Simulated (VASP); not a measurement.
PbS, 4 atoms in the cell. The structure is cubic, space group Fm-3m (No. 225). Conventional cell: a = 6.009 Å, b = 6.009 Å, c = 6.009 Å, α = 90.00°, β = 90.00°, γ = 90.00°. Pb (site symmetry m-3m) has 6 S at 3.00 Å within 4.0 Å. Within 4.0 Å of S (site symmetry m-3m) lie 6 Pb at 3.00 Å. 

```yaml
Program: VASP 6.6.1
Task: single point
Functional: PBE
Potentials_or_basis: VASP PAW PBE potentials, release 64 (Pb_d, S)
Cutoff: 500 eV
k_mesh: 4 × 4 × 4
Occupations: gaussian, width 0.1 eV
Spin: no spin polarisation
Dipole_correction: no
Further_INCAR_settings: ALGO = Normal; EDIFF = 1e-06; NBANDS = 28
```

Potentials or basis: VASP PAW PBE potentials, release 64 (Pb_d, S).

The run is started by

```bash
$ cat potpaw_PBE.64/Pb_d/POTCAR potpaw_PBE.64/S/POTCAR > POTCAR
$ mpirun -np 1 vasp_std > vasp.out
```

Hardware: 1 thread of Intel Xeon 8481C, on a shared host.

Question: Estimate the wall time of this run.

Answer: Run time: 42 s on 1 thread of Intel Xeon 8481C (shared host), peak memory 0.23 GiB. Counts: scf iterations 14, k points 18.
